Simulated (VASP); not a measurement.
# Ca2TiAlC6N6 (Fm-3m) in VASP: relaxation of cell and atoms with PBE

Aim: the relaxation of cell and atoms of Ca2TiAlC6N6 with PBE.

Everything below comes from runs of VASP 6.6.1. Logs are shortened: lines on timing, memory, paths and dates and some standing lists are left out, and cuts for length are marked.

## Step 1: The cell of the first run

The structure is cubic, space group Fm-3m (No. 225). Conventional cell: a = 10.150 Å, b = 10.150 Å, c = 10.150 Å, α = 90.00°, β = 90.00°, γ = 90.00°. Within 4.8 Å of Ca (site symmetry -43m) lie 12 N at 3.62 Å and 12 C at 3.65 Å and 4 Ti at 4.40 Å and 4 Al at 4.40 Å. Within 2.7 Å of Ti (site symmetry m-3m) lie 6 N at 2.03 Å. Al (site symmetry m-3m) has 6 C at 1.87 Å within 2.5 Å. Within 1.6 Å of C (site symmetry 4mm) lie 1 N at 1.17 Å. Within 1.6 Å of N (site symmetry 4mm) lie 1 C at 1.17 Å.

## Step 2: Relaxation of cell and atoms, PBE, collinear spin

The input, INCAR:

```
SYSTEM = Ca2TiAlC6N6
PREC = Accurate
ENCUT = 600
EDIFF = 1E-6
ISMEAR = 0
SIGMA = 0.1
LREAL = Auto
LASPH = .True.
NELM = 150
ALGO = Normal
ISIF = 3
LWAVE = .False.
LCHARG = .False.
ISPIN = 2
MAGMOM = 0 0 1 0 0 0 0 0 0 0 0 0 0 0 0 0
LORBIT = 11
LMAXMIX = 4
GGA = PE
IBRION = 2
NSW = 90
EDIFFG = -0.04
KPAR = 2
```

The input, KPOINTS:

```
Automatic mesh
0
Gamma
  4 4 4
  0 0 0
```

The input, POSCAR:

```
Ca2TiAlC6N6
1.0
    0.0000000000      5.0750000000      5.0750000000
    5.0750000000      0.0000000000      5.0750000000
    5.0750000000      5.0750000000      0.0000000000
Ca Ti Al C N
2 1 1 6 6
Direct
    0.2500000000      0.2500000000      0.2500000000
    0.7500000000      0.7500000000      0.7500000000
    0.5000000000      0.5000000000      0.5000000000
    0.0000000000      0.0000000000      0.0000000000
    0.8152709400      0.1847290600      0.1847290600
    0.1847290600      0.8152709400      0.1847290600
    0.1847290600      0.1847290600      0.8152709400
    0.1847290600      0.8152709400      0.8152709400
    0.8152709400      0.1847290600      0.8152709400
    0.8152709400      0.8152709400      0.1847290600
    0.7000000000      0.3000000000      0.3000000000
    0.3000000000      0.7000000000      0.3000000000
    0.3000000000      0.3000000000      0.7000000000
    0.3000000000      0.7000000000      0.7000000000
    0.7000000000      0.3000000000      0.7000000000
    0.7000000000      0.7000000000      0.3000000000
```

Potentials or basis: VASP PAW PBE potentials, release 64 (Ca_sv, Ti_sv, Al, C, N).

Run with:

```bash
> cat potpaw_PBE.64/Ca_sv/POTCAR potpaw_PBE.64/Ti_sv/POTCAR potpaw_PBE.64/Al/POTCAR potpaw_PBE.64/C/POTCAR potpaw_PBE.64/N/POTCAR > POTCAR
> mpirun -np 2 vasp_std > vasp.out
```

OUTCAR:

```text
SYSTEM = Ca2TiAlC6N6
   PREC = Accurate
   ENCUT = 600
   EDIFF = 1E-6
   ISMEAR = 0
   LREAL = Auto
   LASPH = .True.
   NELM = 150
   ISIF = 3
   ISPIN = 2
   LORBIT = 11
   GGA = PE
   IBRION = 2
   NSW = 90
   EDIFFG = -0.04

 ion  position               nearest neighbor table
   1  0.250  0.250  0.250-
   2  0.750  0.750  0.750-
   3  0.500  0.500  0.500-  11 2.03  12 2.03  13 2.03  14 2.03  15 2.03  16 2.03
   4  0.000  0.000  0.000-   5 1.87   6 1.87   7 1.87   8 1.87   9 1.87  10 1.87
   5  0.815  0.185  0.185-  11 1.17   4 1.87
   6  0.185  0.815  0.185-  12 1.17   4 1.87
   7  0.185  0.185  0.815-  13 1.17   4 1.87
   8  0.185  0.815  0.815-  14 1.17   4 1.87
   9  0.815  0.185  0.815-  15 1.17   4 1.87
  10  0.815  0.815  0.185-  16 1.17   4 1.87
  11  0.700  0.300  0.300-   5 1.17   3 2.03
  12  0.300  0.700  0.300-   6 1.17   3 2.03
  13  0.300  0.300  0.700-   7 1.17   3 2.03
  14  0.300  0.700  0.700-   8 1.17   3 2.03
  15  0.700  0.300  0.700-   9 1.17   3 2.03
  16  0.700  0.700  0.300-  10 1.17   3 2.03

  LATTYP: Found a face centered cubic cell.
 ALAT       =    10.1500000000

  Lattice vectors:

 A1 = (   0.0000000000,   5.0750000000,   5.0750000000)
 A2 = (   5.0750000000,   0.0000000000,   5.0750000000)
 A3 = (   5.0750000000,   5.0750000000,   0.0000000000)

Analysis of symmetry for initial positions (statically):
=====================================================================
 Subroutine PRICEL returns:
 Original cell was already a primitive cell.

 Routine SETGRP: Setting up the symmetry group for a
 face centered cubic supercell.

 Subroutine GETGRP returns: Found 48 space group operations
 (whereof 48 operations were pure point group operations)
 out of a pool of 48 trial point group operations.

The static configuration has the point symmetry O_h .

Analysis of symmetry for dynamics (positions and initial velocities):
=====================================================================
 Subroutine PRICEL returns:
 Original cell was already a primitive cell.

 Routine SETGRP: Setting up the symmetry group for a
 face centered cubic supercell.

 Subroutine GETGRP returns: Found 48 space group operations
 (whereof 48 operations were pure point group operations)
 out of a pool of 48 trial point group operations.

The dynamic configuration has the point symmetry O_h .

Analysis of structural, dynamic, and magnetic symmetry:
=====================================================================
 Subroutine PRICEL returns:
 Original cell was already a primitive cell.

 Routine SETGRP: Setting up the symmetry group for a
 face centered cubic supercell.

 Subroutine GETGRP returns: Found 48 space group operations
 (whereof 48 operations were pure point group operations)
 out of a pool of 48 trial point group operations.

The overall configuration has the point symmetry O_h .

 Subroutine INISYM returns: Found 48 space group operations
 (whereof 48 operations are pure point group operations),
 and found     1 'primitive' translations

----------------------------------------------------------------------------------------

                                     Primitive cell

  volume of cell :     261.4196

  direct lattice vectors                    reciprocal lattice vectors
     0.000000000  5.075000000  5.075000000    -0.098522167  0.098522167  0.098522167
     5.075000000  0.000000000  5.075000000     0.098522167 -0.098522167  0.098522167
     5.075000000  5.075000000  0.000000000     0.098522167  0.098522167 -0.098522167

  length of vectors
     7.177133829  7.177133829  7.177133829     0.170645400  0.170645400  0.170645400

  position of ions in fractional coordinates (direct lattice)
     0.250000000  0.250000000  0.250000000
     0.750000000  0.750000000  0.750000000
     0.500000000  0.500000000  0.500000000
     0.000000000  0.000000000  0.000000000
     0.815270940  0.184729060  0.184729060
     0.184729060  0.815270940  0.184729060
[... 8 lines left out ...]
     0.700000000  0.300000000  0.700000000
     0.700000000  0.700000000  0.300000000

  ion indices of the primitive-cell ions
   primitive index   ion index
                 1           1
                 2           2
                 3           3
                 4           4
                 5           5
                 6           6
[... 8 lines left out ...]
                15          15
                16          16
[... 42 lines left out ...]
   ions per type =               2   1   1   6   6
   NGX,Y,Z   is equivalent  to a cutoff of  13.90, 13.90, 13.90 a.u.
   NGXF,Y,Z  is equivalent  to a cutoff of  27.80, 27.80, 27.80 a.u.
 SYSTEM =  Ca2TiAlC6N6
   PREC   = accura    normal or accurate (medium, high low for compatibility)
   ISTART =      0    job   : 0-new  1-cont  2-samecut
   ICHARG =      2    charge: 1-file 2-atom 10-const
   ISPIN  =      2    spin polarized calculation?
   LNONCOLLINEAR =      F non collinear calculations
   LSORBIT =      F    spin-orbit coupling
   LASPH  =      T    aspherical Exc in radial PAW
   ENCUT  =  600.0 eV  44.10 Ry    6.64 a.u.  14.33 14.33 14.33*2*pi/ulx,y,z
   NELM   =    150;   NELMIN=  2; NELMDL= -5     # of ELM steps
   EDIFF  = 0.1E-05   stopping-criterion for ELM
   LREAL  =      T    real-space projection
   EDIFFG = -.4E-01   stopping-criterion for IOM
   NSW    =     90    number of steps for IOM
   IBRION =      2    ionic relax: 0-MD 1-quasi-New 2-CG
   NFREE  =      1    steps in history (QN), initial steepest desc. (CG)
   ISIF   =      3    stress and relaxation
   ISYM   =      2    0-nonsym 1-usesym 2-fastsym
   POTIM  = 0.5000    time-step for ionic-motion
   TEBEG  =    0.0;   TEEND  =   0.0 temperature during run
   PSTRESS=    0.0 pullay stress
   NELECT =      89.0000    total number of electrons
   NUPDOWN=      -1.0000    fix difference up-down
   EMIN   =  10.00;   EMAX   =-10.00  energy-range for DOS
   EFERMI =   0.00;   METHOD = LEGACY
   ISMEAR =     0;   SIGMA  =   0.10  broadening in eV -4-tet -1-fermi 0-gaus
   EFERMI_NEDOS =   21; number of points for ismear=-14 and -15
   IALGO  =     38    algorithm
   IMIX   =      4    mixing-type and parameters
     AMIX     =   0.40;   BMIX     =  1.00
     AMIX_MAG =   1.60;   BMIX_MAG =  1.00
  volume/ion in A,a.u.               =      16.34       110.26
  Fermi-wavevector in a.u.,A,eV,Ry     =   1.143121  2.160185 17.779075  1.306725
  Thomas-Fermi vector in A             =   2.279817
   LORBIT       =     11    0 simple, 1 ext, 2 COOP (PROOUT), +10 PAW based schemes
   GGA     = PE    functional components
   LHFCALC =     F    Hartree Fock is set to
   AEXX    =    0.0000 exact exchange contribution
   IVDW    =     0    specifies the selected vdW correction
   LEPSILON=     F    determine dielectric tensor
   LRPA    =     F    only Hartree local field effects (RPA)
 conjugate gradient relaxation of ions
 spin polarized calculation
 Gauss-broadening in eV      SIGMA  =   0.10
  energy-cutoff  :      600.00
  volume of cell :      261.42
 maximum number of plane-waves:      8754
 NGX is ok and might be reduce to    60

--------------------------------------- Ionic step        1  -------------------------------------------

 number of electron      88.9999996 magnetization      -0.0169306

 number of electron      88.9999997 magnetization       0.0334142

 Free energy of the ion-electron system (eV)
  ---------------------------------------------------
  ext. energy  EPLUGINS =         0.00000000
  ---------------------------------------------------
  free energy    TOTEN  =      -117.25400370 eV

  energy without entropy =     -117.21180043  energy(sigma->0) =     -117.23290206

------------------------ aborting loop because EDIFF is reached ----------------------------------------

  FORCE on cell =-STRESS in cart. coord.  units (eV):
  Direction    XX          YY          ZZ          XY          YZ          ZX
  --------------------------------------------------------------------------------------
  -------------------------------------------------------------------------------------
  Total       17.0931290     17.0931290     17.0931290     -0.0000000     -0.0000000     -0.0000000
  in kB      104.7596447    104.7596447    104.7596447     -0.0000000     -0.0000000     -0.0000000
  external PRESSURE =     104.7596447 kB  Pullay stress =       0.0000000 kB
[... 133 lines left out ...]
  FREE ENERGIE OF THE ION-ELECTRON SYSTEM (eV)
  ---------------------------------------------------
  free  energy   TOTEN  =      -117.6245803783 eV

  energy  without entropy=     -117.5847584604  energy(sigma->0) =     -117.60466942

[... ionic steps 4 to 11 ...]

--------------------------------------- Ionic step       12  -------------------------------------------

 number of electron      89.0000001 magnetization      -0.0002004

------------------------ aborting loop because EDIFF is reached ----------------------------------------
[... 95 lines left out ...]
--------------------------------------- Ionic step       14  -------------------------------------------

 number of electron      89.0000001 magnetization      -0.0000556

 Free energy of the ion-electron system (eV)
  ---------------------------------------------------
  ext. energy  EPLUGINS =         0.00000000
  ---------------------------------------------------
  free energy    TOTEN  =      -118.65585327 eV

  energy without entropy =     -118.62582498  energy(sigma->0) =     -118.64083913

 E-fermi :   3.2420     XC(G=0):  -8.2229

 val. band max:        3.2004046610   @ k =   0.5000   0.2500   0.0000
 cond. band min:       3.2893391806   @ k =   0.5000   0.0000   0.0000
 fundamental gap:      0.0889345196
 Fermi energy:         3.2419721644

 spin component 1

 k-point     1 :       0.0000    0.0000    0.0000
  band No.  band energies     occupation
      1     -53.9731      1.00000
      2     -41.3984      1.00000
      3     -41.3983      1.00000
      4     -30.3082      1.00000
      5     -30.3082      1.00000
      6     -30.3082      1.00000
[... 445 lines left out ...]
     53       4.1303      0.00000
     54       4.1303      0.00000
 Fermi energy:         3.2419721644

 spin component 2

 k-point     1 :       0.0000    0.0000    0.0000
  band No.  band energies     occupation
      1     -53.9731      1.00000
      2     -41.3984      1.00000
      3     -41.3983      1.00000
      4     -30.3082      1.00000
      5     -30.3082      1.00000
      6     -30.3082      1.00000
[... 488 lines left out ...]
  FREE ENERGIE OF THE ION-ELECTRON SYSTEM (eV)
  ---------------------------------------------------
  free  energy   TOTEN  =      -118.6558532733 eV

  energy  without entropy=     -118.6258249814  energy(sigma->0) =     -118.64083913

 reached required accuracy - stopping structural energy minimisation

 total charge

# of ion       s       p       d       tot
------------------------------------------
    1        2.070   5.802   0.092   7.964
    2        2.070   5.802   0.092   7.964
    3        2.191   6.254   1.957  10.402
    4        0.310   0.413   0.000   0.723
    5        0.960   1.601   0.000   2.561
    6        0.960   1.601   0.000   2.561
[... 8 lines left out ...]
   15        1.306   2.574   0.000   3.881
   16        1.306   2.574   0.000   3.881
--------------------------------------------------
tot         20.240  43.323   2.140  65.703

 magnetization (x)

# of ion       s       p       d       tot
------------------------------------------
    1       -0.000  -0.000  -0.000  -0.000
    2       -0.000  -0.000  -0.000  -0.000
    3        0.000  -0.000   0.000   0.000
    4       -0.000  -0.000   0.000  -0.000
    5       -0.000   0.000   0.000   0.000
    6       -0.000   0.000   0.000   0.000
[... 8 lines left out ...]
   15       -0.000  -0.000   0.000  -0.000
   16       -0.000  -0.000   0.000  -0.000
--------------------------------------------------
tot         -0.000  -0.000   0.000  -0.000
```

Wall time 43 min (2 MPI ranks of Intel Xeon 6975P-C (Granite Rapids), shared host); peak memory 0.77 GiB.

Results:

- Free energy: -118.6559 eV
- Relaxed volume: 18.21 Å³/atom
- Relaxed cell: a = 7.441 Å, b = 7.441 Å, c = 7.441 Å, α = 60.00°, β = 60.00°, γ = 60.00°
- Space group after relaxing (to 0.1 Å): Fm-3m (No. 225)
- Energy gained by relaxing: 87.6 meV/atom
- Ionic steps: 14
- Pressure after relaxing: 0.1 GPa
- Largest force after relaxing: 0.011 eV/Å
- Net moment: 0.00 μB per cell
- Valence electrons inside the program's atomic spheres: Ca 7.96; Ti 10.40; Al 0.72; C 2.56; N 3.88

Forces on the atoms (eV/Å):
```
Ca   0.000  0.000  0.000
Ca   0.000  0.000  0.000
Ti   0.000  0.000  0.000
Al   0.000  0.000  0.000
C   -0.006  0.000  0.000
C    0.000 -0.006  0.000
C    0.000  0.000 -0.006
C    0.006  0.000  0.000
C    0.000  0.006  0.000
C    0.000  0.000  0.006
N   -0.011  0.000  0.000
N    0.000 -0.011  0.000
N    0.000  0.000 -0.011
N    0.011  0.000  0.000
N    0.000  0.011  0.000
N    0.000  0.000  0.011
```

Step by step:
| step | energy change (eV) | largest force (eV/Å) | pressure (GPa) | volume (Å³) |
| --- | --- | --- | --- | --- |
| 1 | 0.0000 | 3.0099 | 10.48 | 261.42 |
| 2 | 6.5505 | 10.2316 | -13.23 | 303.96 |
| 3 | -0.3706 | 3.6061 | 3.04 | 268.48 |
| 4 | -0.3852 | 3.1783 | 3.92 | 267.43 |
| 5 | -1.3347 | 0.2659 | -2.15 | 302.31 |
| 6 | -1.3664 | 0.6475 | -1.46 | 296.30 |
| 7 | -1.0707 | 3.5223 | 4.55 | 288.15 |
| 8 | -1.3806 | 0.3079 | -0.49 | 294.81 |
| 9 | -1.3959 | 0.1223 | -0.14 | 292.34 |
| 10 | -1.3991 | 0.1350 | 0.11 | 290.68 |
| 11 | -1.3978 | 0.3311 | 0.59 | 290.54 |
| 12 | -1.3998 | 0.1197 | 0.29 | 290.63 |
| 13 | -1.4011 | 0.0679 | 0.22 | 290.90 |
| 14 | -1.4018 | 0.0107 | 0.10 | 291.31 |

Final structure:
```xyz
16
Lattice="0.0000 5.2615 5.2615 5.2615 0.0000 5.2615 5.2615 5.2615 0.0000" Properties=species:S:1:pos:R:3 pbc="T T T"
Ca    2.6307    2.6307    2.6307
Ca    7.8922    7.8922    7.8922
Ti    5.2615    5.2615    5.2615
Al    0.0000    0.0000    0.0000
C     2.0422    5.2615    5.2615
C     5.2615    2.0422    5.2615
C     5.2615    5.2615    2.0422
C     8.4807    5.2615    5.2615
C     5.2615    8.4807    5.2615
C     5.2615    5.2615    8.4807
N     3.2365    5.2615    5.2615
N     5.2615    3.2365    5.2615
N     5.2615    5.2615    3.2365
N     7.2864    5.2615    5.2615
N     5.2615    7.2864    5.2615
N     5.2615    5.2615    7.2864
```
